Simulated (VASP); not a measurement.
# TePt in VASP: a series of runs

TePt is run at these levels: PBE, PBEsol; tasks: single point.

Everything below comes from runs of VASP 6.6.1. Logs are shortened: lines on timing, memory, paths and dates and some standing lists are left out, and cuts for length are marked.

## Step 1: The cell of the first run

It takes space group F-43m (No. 216, cubic). The conventional cell has a = 5.746 Å, b = 5.746 Å, c = 5.746 Å, α = 90.00°, β = 90.00°, γ = 90.00°. Within 3.3 Å of Te (site symmetry -43m) lie 4 Pt at 2.49 Å. Pt (site symmetry -43m) has 4 Te at 2.49 Å within 3.3 Å.

## Step 2: Single point, PBE

The input, INCAR:

```
SYSTEM = TePt
ALGO = Normal
EDIFF = 1E-6
ENCUT = 500
GGA = PE
GGA_COMPAT = .False.
ISIF = 2
ISMEAR = -1
LASPH = .True.
LCHARG = .False.
LREAL = .False.
LWAVE = .False.
NBANDS = 15
NELM = 120
PREC = Accurate
SIGMA = 0.03
```

The input, KPOINTS:

```
k-points
0
Gamma
  5 5 5
  0 0 0
```

The input, POSCAR:

```
TePt
1.0
    0.0000000000      2.8730281600      2.8730281600
    2.8730281600      0.0000000000      2.8730281600
    2.8730281600      2.8730281600      0.0000000000
Te Pt
1 1
Direct
    0.7500000000      0.7500000000      0.7500000000
    0.0000000000      0.0000000000      0.0000000000
```

Potentials or basis: VASP PAW PBE potentials, release 64 (Te, Pt).

On the command line:

```
$ cat potpaw_PBE.64/Te/POTCAR potpaw_PBE.64/Pt/POTCAR > POTCAR
$ mpirun -np 1 vasp_std > vasp.out
```

OUTCAR:

```text
SYSTEM = TePt
   EDIFF = 1E-6
   ENCUT = 500
   GGA = PE
   ISIF = 2
   ISMEAR = -1
   LASPH = .True.
   LREAL = .False.
   NELM = 120
   PREC = Accurate

 ion  position               nearest neighbor table
   1  0.750  0.750  0.750-   2 2.49   2 2.49   2 2.49   2 2.49
   2  0.000  0.000  0.000-   1 2.49   1 2.49   1 2.49   1 2.49

  LATTYP: Found a face centered cubic cell.
 ALAT       =     5.7460563200

  Lattice vectors:

 A1 = (   0.0000000000,   2.8730281600,   2.8730281600)
 A2 = (   2.8730281600,   0.0000000000,   2.8730281600)
 A3 = (   2.8730281600,   2.8730281600,   0.0000000000)

Analysis of symmetry for initial positions (statically):
=====================================================================
 Subroutine PRICEL returns:
 Original cell was already a primitive cell.

 Routine SETGRP: Setting up the symmetry group for a
 face centered cubic supercell.

 Subroutine GETGRP returns: Found 24 space group operations
 (whereof 24 operations were pure point group operations)
 out of a pool of 48 trial point group operations.

The static configuration has the point symmetry T_d .

Analysis of symmetry for dynamics (positions and initial velocities):
=====================================================================
 Subroutine PRICEL returns:
 Original cell was already a primitive cell.

 Routine SETGRP: Setting up the symmetry group for a
 face centered cubic supercell.

 Subroutine GETGRP returns: Found 24 space group operations
 (whereof 24 operations were pure point group operations)
 out of a pool of 48 trial point group operations.

The dynamic configuration has the point symmetry T_d .

 Subroutine INISYM returns: Found 24 space group operations
 (whereof 24 operations are pure point group operations),
 and found     1 'primitive' translations

----------------------------------------------------------------------------------------

                                     Primitive cell

  volume of cell :      47.4296

  direct lattice vectors                    reciprocal lattice vectors
     0.000000000  2.873028160  2.873028160    -0.174032405  0.174032405  0.174032405
     2.873028160  0.000000000  2.873028160     0.174032405 -0.174032405  0.174032405
     2.873028160  2.873028160  0.000000000     0.174032405  0.174032405 -0.174032405

  length of vectors
     4.063075389  4.063075389  4.063075389     0.301432967  0.301432967  0.301432967
[... 73 lines left out ...]
   ISYM   =      2    0-nonsym 1-usesym 2-fastsym
   POTIM  = 0.5000    time-step for ionic-motion
   TEBEG  =    0.0;   TEEND  =   0.0 temperature during run
   PSTRESS=    0.0 pullay stress
   NELECT =      16.0000    total number of electrons
   NUPDOWN=      -1.0000    fix difference up-down
   EMIN   =  10.00;   EMAX   =-10.00  energy-range for DOS
   EFERMI =   0.00;   METHOD = LEGACY
   ISMEAR =    -1;   SIGMA  =   0.03  broadening in eV -4-tet -1-fermi 0-gaus
   EFERMI_NEDOS =   21; number of points for ismear=-14 and -15
   IALGO  =     38    algorithm
   IMIX   =      4    mixing-type and parameters
     AMIX     =   0.40;   BMIX     =  1.00
     AMIX_MAG =   1.60;   BMIX_MAG =  1.00
  volume/ion in A,a.u.               =      23.71       160.04
  Fermi-wavevector in a.u.,A,eV,Ry     =   1.139633  2.153594 17.670743  1.298763
  Thomas-Fermi vector in A             =   2.276336
   LORBIT       =      0    0 simple, 1 ext, 2 COOP (PROOUT), +10 PAW based schemes
   GGA     = PE    functional components
   LHFCALC =     F    Hartree Fock is set to
   AEXX    =    0.0000 exact exchange contribution
   IVDW    =     0    specifies the selected vdW correction
   LEPSILON=     F    determine dielectric tensor
   LRPA    =     F    only Hartree local field effects (RPA)
 non-spin polarized calculation
  energy-cutoff  :      500.00
  volume of cell :       47.43
 maximum number of plane-waves:      1243
 NGX is ok and might be reduce to    30
   NGX = 15   NGY = 15   NGZ = 15

 number of electron      15.9999999 magnetization

 Free energy of the ion-electron system (eV)
  ---------------------------------------------------
  ext. energy  EPLUGINS =         0.00000000
  ---------------------------------------------------
  free energy    TOTEN  =        -9.03753982 eV

  energy without entropy =       -9.02405351  energy(sigma->0) =       -9.03079667

 E-fermi :   8.1457     XC(G=0): -10.4956

 val. band max:        8.1295918829   @ k =   0.4000   0.2000   0.0000
 cond. band min:       8.1652355074   @ k =   0.2000   0.0000   0.0000
 fundamental gap:      0.0356436244
 Fermi energy:         8.1456999395

 k-point     1 :       0.0000    0.0000    0.0000
  band No.  band energies     occupation
      1      -5.7303      2.00000
      2       2.2644      2.00000
      3       2.2644      2.00000
      4       2.2644      2.00000
      5       4.5714      2.00000
      6       4.5714      2.00000
      7      10.4458      0.00000
      8      11.2585      0.00000
      9      11.2585      0.00000
     10      11.2585      0.00000
     11      13.8027      0.00000
     12      13.8027      0.00000
     13      13.8027      0.00000
     14      16.7595      0.00000
[... 149 lines left out ...]
      2       1.7079      2.00000
      3       2.4362      2.00000
      4       3.2669      2.00000
      5       4.4314      2.00000
      6       4.5511      2.00000
      7       5.5831      2.00000
      8       6.1712      2.00000
      9       7.6419      2.00000
     10      14.0416      0.00000
     11      14.2433      0.00000
     12      14.7986      0.00000
     13      17.5938      0.00000
     14      19.8049      0.00000
     15      20.3812      0.00000

------------------------ aborting loop because EDIFF is reached ----------------------------------------

  FORCE on cell =-STRESS in cart. coord.  units (eV):
  Direction    XX          YY          ZZ          XY          YZ          ZX
  --------------------------------------------------------------------------------------
  -------------------------------------------------------------------------------------
  Total        5.2511748      5.2511748      5.2511748      0.0000000      0.0000000      0.0000000
  in kB      177.3852144    177.3852144    177.3852144      0.0000000      0.0000000      0.0000000
  external PRESSURE =     177.3852144 kB  Pullay stress =       0.0000000 kB

 VOLUME and BASIS-vectors are now :
 -----------------------------------------------------------------------------
  energy-cutoff  :      500.00
  volume of cell :       47.43
      direct lattice vectors                 reciprocal lattice vectors
     0.000000000  2.873028160  2.873028160    -0.174032405  0.174032405  0.174032405
     2.873028160  0.000000000  2.873028160     0.174032405 -0.174032405  0.174032405
     2.873028160  2.873028160  0.000000000     0.174032405  0.174032405 -0.174032405

 POSITION                                       TOTAL-FORCE (eV/Angst)
 -----------------------------------------------------------------------------------
      4.30954      4.30954      4.30954        -0.000000     -0.000000     -0.000000
      0.00000      0.00000      0.00000         0.000000      0.000000      0.000000
 -----------------------------------------------------------------------------------
    total drift:                               -0.000001     -0.000001     -0.000000

  FREE ENERGIE OF THE ION-ELECTRON SYSTEM (eV)
  ---------------------------------------------------
  free  energy   TOTEN  =        -9.0375398163 eV

  energy  without entropy=       -9.0240535137  energy(sigma->0) =       -9.03079667
```

OSZICAR:

```text
N       E                     dE             d eps       ncg     rms          rms(c)
DAV:   1     0.747117156821E+02    0.74712E+02   -0.67072E+03   300   0.893E+02
DAV:   2    -0.678812468641E+01   -0.81500E+02   -0.73952E+02   356   0.188E+02
DAV:   3    -0.923607730757E+01   -0.24480E+01   -0.24343E+01   370   0.322E+01
DAV:   4    -0.926404290260E+01   -0.27966E-01   -0.27963E-01   395   0.371E+00
DAV:   5    -0.926439226900E+01   -0.34937E-03   -0.34936E-03   405   0.334E-01    0.119E+01
DAV:   6    -0.908760084886E+01    0.17679E+00   -0.45994E-01   300   0.634E+00    0.704E+00
DAV:   7    -0.904705995640E+01    0.40541E-01   -0.40462E-02   321   0.183E+00    0.294E+00
DAV:   8    -0.903745425828E+01    0.96057E-02   -0.17472E-02   363   0.116E+00    0.237E-01
DAV:   9    -0.903748553057E+01   -0.31272E-04   -0.49455E-04   396   0.149E-01    0.158E-01
DAV:  10    -0.903753923475E+01   -0.53704E-04   -0.14363E-04   328   0.746E-02    0.282E-02
DAV:  11    -0.903753981634E+01   -0.58159E-06   -0.56739E-06   384   0.179E-02
   1 F= -.90375398E+01 E0= -.90307967E+01  d E =-.134863E-01
```

stdout:

```text
POSCAR found type information on POSCAR TePt
 POSCAR found :  2 types and       2 ions
 scaLAPACK will be used
 LDA part: xc-table for (Slater+PW92), standard interpolation
 POSCAR, INCAR and KPOINTS ok, starting setup
 FFT: planning ... GRIDC
 FFT: planning ... GRID_SOFT
 FFT: planning ... GRID
 WAVECAR not read
 entering main loop
```

Wall time 5.1 s (1 thread of AMD EPYC 9R45 (Zen 5), shared host); peak memory 0.13 GiB.

What came out:

```
Free energy            : -9.0375 eV
Pressure               : 17.7 GPa
Band gap on the k mesh : zero (bands 8 and 9 overlap by 4.41 eV)
```

Caveat: the k points lie up to 0.38 Å⁻¹ apart, too coarse for converged energies and pressures of a metal; spin-orbit coupling is left out, which moves the levels of the heavy elements.

## Step 3: Single point, PBE

The input, INCAR:

```
SYSTEM = TePt
PREC = Accurate
ENCUT = 500
EDIFF = 1E-6
ISMEAR = -1
SIGMA = 0.05
LREAL = .FALSE.
LASPH = .TRUE.
NELM = 120
ALGO = Normal
ISIF = 2
LWAVE = .FALSE.
LCHARG = .FALSE.
GGA = PE
NBANDS = 15
GGA_COMPAT = .FALSE.
```

The input, KPOINTS:

```
Automatic mesh
0
G
  8 8 8
  0 0 0
```

POSCAR is that of step 2.

Potentials or basis: VASP PAW PBE potentials, release 64 (Te, Pt).

On the command line:

```
$ cat potpaw_PBE.64/Te/POTCAR potpaw_PBE.64/Pt/POTCAR > POTCAR
$ mpirun -np 1 vasp_std > vasp.out
```

OUTCAR:

```text
SYSTEM = TePt
   PREC = Accurate
   ENCUT = 500
   EDIFF = 1E-6
   ISMEAR = -1
   LREAL = .FALSE.
   LASPH = .TRUE.
   NELM = 120
   ISIF = 2
   GGA = PE

 ion  position               nearest neighbor table
   1  0.750  0.750  0.750-   2 2.49   2 2.49   2 2.49   2 2.49
   2  0.000  0.000  0.000-   1 2.49   1 2.49   1 2.49   1 2.49

  LATTYP: Found a face centered cubic cell.
 ALAT       =     5.7460563200

  Lattice vectors:

 A1 = (   0.0000000000,   2.8730281600,   2.8730281600)
[... 609 lines left out ...]
     10      12.9812      0.00000
     11      14.2726      0.00000
     12      15.7686      0.00000
     13      17.8289      0.00000
     14      18.6560      0.00000
     15      19.4987      0.00000

 [... further k-points ...]
[... 5 lines left out ...]
  --------------------------------------------------------------------------------------
  -------------------------------------------------------------------------------------
  Total        5.2819215      5.2819215      5.2819215      0.0000000     -0.0000000      0.0000000
  in kB      178.4238405    178.4238405    178.4238405      0.0000000     -0.0000000      0.0000000
  external PRESSURE =     178.4238405 kB  Pullay stress =       0.0000000 kB

 VOLUME and BASIS-vectors are now :
 -----------------------------------------------------------------------------
  energy-cutoff  :      500.00
  volume of cell :       47.43
      direct lattice vectors                 reciprocal lattice vectors
     0.000000000  2.873028160  2.873028160    -0.174032405  0.174032405  0.174032405
     2.873028160  0.000000000  2.873028160     0.174032405 -0.174032405  0.174032405
     2.873028160  2.873028160  0.000000000     0.174032405  0.174032405 -0.174032405

 POSITION                                       TOTAL-FORCE (eV/Angst)
 -----------------------------------------------------------------------------------
      4.30954      4.30954      4.30954        -0.000000     -0.000000     -0.000000
      0.00000      0.00000      0.00000         0.000000      0.000000      0.000000
 -----------------------------------------------------------------------------------
    total drift:                               -0.000001     -0.000001     -0.000000

  FREE ENERGIE OF THE ION-ELECTRON SYSTEM (eV)
  ---------------------------------------------------
  free  energy   TOTEN  =        -9.0959530485 eV

  energy  without entropy=       -9.0828777681  energy(sigma->0) =       -9.08941541
```

Run time: 33 s. Hardware: 1 thread of Intel Xeon 8259CL, shared host; peak memory 0.18 GiB.

What came out:

* Free energy: -9.0960 eV
* Pressure: 17.8 GPa
* Band gap on the k mesh: zero (bands 8 and 9 overlap by 4.82 eV)

Levels at points of the mesh, in eV from the Fermi level:
| k point | band 6 | band 7 | band 8 | band 9 | band 10 | band 11 |
| --- | --- | --- | --- | --- | --- | --- |
| (0.00, 0.00, 0.00) | -3.44 | 2.42 | 3.23 | 3.23 | 3.23 | 5.78 |
| (0.50, 0.00, 0.00) | -3.32 | -3.07 | 0.94 | 0.94 | 3.27 | 7.20 |
| (0.50, 0.50, 0.00) | -3.16 | -3.03 | -1.59 | -1.59 | 4.49 | 4.51 |

Caveat: the cell stands under pressure; spin-orbit coupling is left out, which moves the levels of the heavy elements.

## Step 4: Single point, PBEsol

The input, INCAR:

```
PREC = Accurate
ENCUT = 500
EDIFF = 1E-6
ISMEAR = 1
SIGMA = 0.1
LREAL = F
LASPH = T
NELM = 120
ALGO = Normal
ISIF = 2
LWAVE = F
LCHARG = F
GGA = PS
NBANDS = 15
GGA_COMPAT = F
```

The input, KPOINTS:

```
regular mesh
0
Gamma
  7 7 7
```

The input, POSCAR:

```
TePt
1.0
    0.0000000000      2.8730281600      2.8730281600
    2.8730281600      0.0000000000      2.8730281600
    2.8730281600      2.8730281600      0.0000000000
Te Pt
1 1
Direct
    0.7471350000      0.7463560000      0.7382700000
   -0.0094170000     -0.0028070000      0.0070460000
```

On the command line:

```
$ cat potpaw_PBE.64/Te/POTCAR potpaw_PBE.64/Pt/POTCAR > POTCAR
$ mpirun -np 1 vasp_std > vasp.out
```

Wall time 3.1 min (1 thread of Intel Xeon 8259CL, shared host); peak memory 0.27 GiB.

The run converged. Its results:

```yaml
Free_energy: -10.3425 eV
Pressure: 13.5 GPa
Largest_force: 0.948 eV/Å
Band_gap_on_the_k_mesh: zero (bands 8 and 9 overlap by 4.43 eV)
```

Forces in eV/Å, atoms in the order of the input:
```
Te   0.748  0.497 -0.302
Pt  -0.748 -0.497  0.302
```

Stress tensor (GPa, compression positive):
```
13.27  1.36 -2.54
 1.36 13.56 -3.98
-2.54 -3.98 13.71
```

Levels at points of the mesh, in eV from the Fermi level:
```csv
k point,band 4,band 5,band 6,band 7,band 8,band 9,band 10,band 11,band 12,band 13
"(0.00, 0.00, 0.00)",-5.66,-3.45,-3.44,2.28,3.09,3.22,3.39,5.76,5.76,5.79
```

Caveat: the cell stands under pressure; the PAW data sets were made with another functional, which shifts forces and pressure a little; spin-orbit coupling is left out, which moves the levels of the heavy elements.

## Step 5: Single point, PBEsol

The input, INCAR:

```
SYSTEM = TePt
ALGO     = Normal         ! electronic algorithm
EDIFF    = 1E-6           ! SCF threshold, eV
ENCUT    = 500            ! plane-wave cutoff, eV
GGA      = PS             ! functional
GGA_COMPAT= .False.      
ISIF     = 2              ! what is computed and relaxed
ISMEAR   = 1              ! smearing method
LASPH    = .True.         ! aspherical terms in the spheres
LCHARG   = .False.        ! write CHGCAR
LREAL    = .False.        ! projectors in reciprocal space
LWAVE    = .False.        ! write WAVECAR
NBANDS   = 15             ! bands
NELM     = 120            ! most SCF steps
PREC     = Accurate       ! precision mode
SIGMA    = 0.1            ! smearing width, eV
```

The input, KPOINTS:

```
k-points
0
Gamma
  9 9 9
  0 0 0
```

POSCAR is that of step 4.

On the command line:

```
$ cat potpaw_PBE.64/Te/POTCAR potpaw_PBE.64/Pt/POTCAR > POTCAR
$ mpirun -np 1 vasp_std > vasp.out
```

Wall time 6.5 min (1 thread of Intel Xeon 8259CL, shared host); peak memory 0.39 GiB.

It converged, with:

```yaml
Free_energy: -10.3546 eV
Pressure: 13.3 GPa
Largest_force: 1.036 eV/Å
Band_gap_on_the_k_mesh: zero (bands 8 and 9 overlap by 4.57 eV)
```

Forces on the atoms (eV/Å):
```
Te   0.821  0.542 -0.322
Pt  -0.821 -0.542  0.322
```

Stress tensor (GPa, compression positive):
```
13.22  1.30 -2.48
 1.30 13.28 -3.86
-2.48 -3.86 13.32
```

Levels at points of the mesh, in eV from the Fermi level:
| k point | band 4 | band 5 | band 6 | band 7 | band 8 | band 9 | band 10 | band 11 | band 12 | band 13 |
| --- | --- | --- | --- | --- | --- | --- | --- | --- | --- | --- |
| (0.00, 0.00, 0.00) | -5.71 | -3.49 | -3.48 | 2.23 | 3.04 | 3.17 | 3.33 | 5.71 | 5.71 | 5.74 |

Caveat: the cell stands under pressure; the PAW data sets were made with another functional, which shifts forces and pressure a little; spin-orbit coupling is left out, which moves the levels of the heavy elements.

## Step 6: Overview

| level | cell | k mesh | smearing | gap on the mesh (eV) | pressure (GPa) | largest force (eV/Å) |
| --- | --- | --- | --- | --- | --- | --- |
| PBE | as given, atomic positions A | 5 × 5 × 5 | fermi-dirac 0.03 eV | none | 17.7 | - |
| PBE | as given, atomic positions A | 8 × 8 × 8 | fermi-dirac 0.05 eV | none | 17.8 | - |
| PBEsol | as given, atomic positions B | 7 × 7 × 7 | methfessel-paxton 0.1 eV | none | 13.5 | 0.95 |
| PBEsol | as given, atomic positions B | 9 × 9 × 9 | methfessel-paxton 0.1 eV | none | 13.3 | 1.04 |

Alike in all rows: task single point; potentials or basis VASP PAW PBE potentials, release 64 (Te, Pt); no spin polarisation; cutoff (eV) 500.

Caveats: some runs use coarse meshes; spin-orbit coupling is left out, which moves the levels of the heavy elements; the cell stands under pressure (at least some runs); the PAW data sets were made with another functional, which shifts forces and pressure a little (at least some runs).

Absolute energies hang on the potentials; compare differences alone.
